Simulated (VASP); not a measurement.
# Bi (Im-3m) in VASP: single point with LDA

Aim: the single point of Bi with LDA.

Program: VASP 6.6.1. These are calculated values, not measurements. Logs are shortened: lines on timing, memory, paths and dates and some standing lists are left out, and cuts for length are marked.

### Step 1. The cell of the first run

The structure is cubic, space group Im-3m (No. 229). Conventional cell: a = 3.638 Å, b = 3.638 Å, c = 3.638 Å, α = 90.00°, β = 90.00°, γ = 90.00°. Within 4.1 Å of Bi (site symmetry m-3m) lie 14 Bi at 3.15 to 3.64 Å.

This isn't the form of Bi at room conditions, which is rhombohedral.

### Step 2. Single point, LDA

INCAR reads:

```
  PREC = Accurate
  ENCUT = 500
  EDIFF = 1E-6
  ISMEAR = 0
  SIGMA = 0.1
  LREAL = False
  LASPH = True
  NELM = 120
  ALGO = Normal
  ISIF = 2
  LWAVE = False
  LCHARG = False
  NBANDS = 14
  GGA_COMPAT = False
```

KPOINTS reads:

```
Automatic mesh
0
Gamma
  16 16 16
```

POSCAR reads:

```
Bi
1.0
   -1.8187782872      1.8187782872      1.8187782872
    1.8187782872     -1.8187782872      1.8187782872
    1.8187782872      1.8187782872     -1.8187782872
Bi
1
Direct
    0.0000000000      0.0000000000      0.0000000000
```

Potentials or basis: VASP PAW LDA potentials, release 64 (Bi_d).

Command:

```sh
$ cat potpaw_LDA.64/Bi_d/POTCAR > POTCAR
$ mpirun -np 1 vasp_std > vasp.out
```

OUTCAR:

```text
PREC = Accurate
   ENCUT = 500
   EDIFF = 1E-6
   ISMEAR = 0
   LREAL = False
   LASPH = True
   NELM = 120
   ISIF = 2

 ion  position               nearest neighbor table
   1  0.000  0.000  0.000-

  LATTYP: Found a body centered cubic cell.
 ALAT       =     3.6375565744

  Lattice vectors:

 A1 = (  -1.8187782872,   1.8187782872,   1.8187782872)
 A2 = (   1.8187782872,  -1.8187782872,   1.8187782872)
 A3 = (   1.8187782872,   1.8187782872,  -1.8187782872)

Analysis of symmetry for initial positions (statically):
=====================================================================
 Subroutine PRICEL returns:
 Original cell was already a primitive cell.

 Routine SETGRP: Setting up the symmetry group for a
 body centered cubic supercell.

 Subroutine GETGRP returns: Found 48 space group operations
 (whereof 48 operations were pure point group operations)
 out of a pool of 48 trial point group operations.

The static configuration has the point symmetry O_h .

Analysis of symmetry for dynamics (positions and initial velocities):
=====================================================================
 Subroutine PRICEL returns:
 Original cell was already a primitive cell.

 Routine SETGRP: Setting up the symmetry group for a
 body centered cubic supercell.

 Subroutine GETGRP returns: Found 48 space group operations
 (whereof 48 operations were pure point group operations)
 out of a pool of 48 trial point group operations.

The dynamic configuration has the point symmetry O_h .

 Subroutine INISYM returns: Found 48 space group operations
 (whereof 48 operations are pure point group operations),
 and found     1 'primitive' translations

----------------------------------------------------------------------------------------

                                     Primitive cell

  volume of cell :      24.0657

  direct lattice vectors                    reciprocal lattice vectors
    -1.818778287  1.818778287  1.818778287     0.000000000  0.274909814  0.274909814
     1.818778287 -1.818778287  1.818778287     0.274909814  0.000000000  0.274909814
     1.818778287  1.818778287 -1.818778287     0.274909814  0.274909814  0.000000000

  length of vectors
     3.150216401  3.150216401  3.150216401     0.388781187  0.388781187  0.388781187

  position of ions in fractional coordinates (direct lattice)
     0.000000000  0.000000000  0.000000000

  ion indices of the primitive-cell ions
   primitive index   ion index
                 1           1

----------------------------------------------------------------------------------------
[... 82 lines left out ...]
   NUPDOWN=      -1.0000    fix difference up-down
   EMIN   =  10.00;   EMAX   =-10.00  energy-range for DOS
   EFERMI =   0.00;   METHOD = LEGACY
   ISMEAR =     0;   SIGMA  =   0.10  broadening in eV -4-tet -1-fermi 0-gaus
   EFERMI_NEDOS =   21; number of points for ismear=-14 and -15
   IALGO  =     38    algorithm
   IMIX   =      4    mixing-type and parameters
     AMIX     =   0.40;   BMIX     =  1.00
     AMIX_MAG =   1.60;   BMIX_MAG =  1.00
  volume/ion in A,a.u.               =      24.07       162.40
  Fermi-wavevector in a.u.,A,eV,Ry     =   1.398424  2.642638 26.607408  1.955589
  Thomas-Fermi vector in A             =   2.521583
   LORBIT       =      0    0 simple, 1 ext, 2 COOP (PROOUT), +10 PAW based schemes
   GGA     = CA    functional components
   LHFCALC =     F    Hartree Fock is set to
   AEXX    =    0.0000 exact exchange contribution
   IVDW    =     0    specifies the selected vdW correction
   LEPSILON=     F    determine dielectric tensor
   LRPA    =     F    only Hartree local field effects (RPA)
 non-spin polarized calculation
 Gauss-broadening in eV      SIGMA  =   0.10
  energy-cutoff  :      500.00
  volume of cell :       24.07
 maximum number of plane-waves:       627
   NGX = 11   NGY = 11   NGZ = 11

 number of electron      15.0000008 magnetization

 Free energy of the ion-electron system (eV)
  ---------------------------------------------------
  ext. energy  EPLUGINS =         0.00000000
  ---------------------------------------------------
  free energy    TOTEN  =        -4.18792869 eV

  energy without entropy =       -4.18469715  energy(sigma->0) =       -4.18631292

 E-fermi :  11.2561     XC(G=0): -11.8088

 val. band max:       11.2503218560   @ k =   0.3125   0.1875   0.1250
 cond. band min:      11.2626096499   @ k =   0.3125   0.1250   0.0625
 fundamental gap:      0.0122877938
 Fermi energy:        11.2560813351

 k-point     1 :       0.0000    0.0000    0.0000
  band No.  band energies     occupation
      1     -11.9828      2.00000
      2     -11.9828      2.00000
      3     -11.9828      2.00000
      4     -11.6882      2.00000
      5     -11.6882      2.00000
      6      -4.3328      2.00000
      7      18.5056      0.00000
      8      18.5056      0.00000
      9      18.5056      0.00000
     10      21.7535      0.00000
     11      21.7535      0.00000
     12      21.7535      0.00000
     13      24.4638      0.00000
     14      24.9389      0.00000
[... 377 lines left out ...]
      1     -12.0251      2.00000
      2     -11.9112      2.00000
      3     -11.7347      2.00000
      4     -11.7176      2.00000
      5     -11.6181      2.00000
      6      -0.9253      2.00000
      7       7.8402      2.00000
      8      10.9990      1.99972
      9      14.8886      0.00000
     10      20.6545      0.00000
     11      21.7804      0.00000
     12      24.4473      0.00000
     13      26.8023      0.00000
     14      27.1306      0.00000

 [... further k-points ...]

------------------------ aborting loop because EDIFF is reached ----------------------------------------

  FORCE on cell =-STRESS in cart. coord.  units (eV):
  Direction    XX          YY          ZZ          XY          YZ          ZX
  --------------------------------------------------------------------------------------
  -------------------------------------------------------------------------------------
  Total        3.0784365      3.0784365      3.0784365      0.0000000      0.0000000      0.0000000
  in kB      204.9469718    204.9469718    204.9469718      0.0000000      0.0000000      0.0000000
  external PRESSURE =     204.9469718 kB  Pullay stress =       0.0000000 kB

 VOLUME and BASIS-vectors are now :
 -----------------------------------------------------------------------------
  energy-cutoff  :      500.00
  volume of cell :       24.07
      direct lattice vectors                 reciprocal lattice vectors
    -1.818778287  1.818778287  1.818778287     0.000000000  0.274909814  0.274909814
     1.818778287 -1.818778287  1.818778287     0.274909814  0.000000000  0.274909814
     1.818778287  1.818778287 -1.818778287     0.274909814  0.274909814  0.000000000

 POSITION                                       TOTAL-FORCE (eV/Angst)
 -----------------------------------------------------------------------------------
      0.00000      0.00000      0.00000        -0.000000     -0.000000      0.000000
 -----------------------------------------------------------------------------------
    total drift:                                0.000000      0.000000     -0.000000

  FREE ENERGIE OF THE ION-ELECTRON SYSTEM (eV)
  ---------------------------------------------------
  free  energy   TOTEN  =        -4.1879286887 eV

  energy  without entropy=       -4.1846971487  energy(sigma->0) =       -4.18631292
```

OSZICAR:

```text
N       E                     dE             d eps       ncg     rms          rms(c)
DAV:   1     0.112603690702E+03    0.11260E+03   -0.74706E+03  4136   0.132E+03
DAV:   2     0.193176793680E+01   -0.11067E+03   -0.10684E+03  4492   0.347E+02
DAV:   3    -0.406971532311E+01   -0.60015E+01   -0.59727E+01  5102   0.772E+01
DAV:   4    -0.419738064867E+01   -0.12767E+00   -0.12760E+00  5060   0.116E+01
DAV:   5    -0.420276384747E+01   -0.53832E-02   -0.53831E-02  5660   0.224E+00    0.658E-01
DAV:   6    -0.419269859249E+01    0.10065E-01   -0.70666E-03  5904   0.128E+00    0.351E-01
DAV:   7    -0.418814607477E+01    0.45525E-02   -0.40757E-03  6344   0.100E+00    0.659E-02
DAV:   8    -0.418793229800E+01    0.21378E-03   -0.32826E-04  5406   0.287E-01    0.652E-03
DAV:   9    -0.418792878049E+01    0.35175E-05   -0.11084E-05  5404   0.546E-02    0.402E-03
DAV:  10    -0.418792868875E+01    0.91738E-07   -0.56815E-07  3728   0.766E-03
   1 F= -.41879287E+01 E0= -.41863129E+01  d E =-.323154E-02
```

stdout:

```text
POSCAR found type information on POSCAR Bi
 POSCAR found :  1 types and       1 ions
 scaLAPACK will be used
 LDA part: xc-table for (Slater(with rela. corr.)+CA(PZ))
 , standard interpolation
 POSCAR, INCAR and KPOINTS ok, starting setup
 FFT: planning ... GRIDC
 FFT: planning ... GRID_SOFT
 FFT: planning ... GRID
 WAVECAR not read
 entering main loop
```

It took 26 s on 1 thread of Intel Xeon 8481C, shared host; peak memory 0.15 GiB.

What came out:

| Quantity | Value |
| --- | --- |
| Free energy | -4.1879 eV |
| Pressure | 20.5 GPa |
| Band gap on the k mesh | zero (an odd number of electrons rules out a gap without spin polarisation) |

Caveat: the cell stands under pressure; spin-orbit coupling is left out, which moves the levels of the heavy elements.
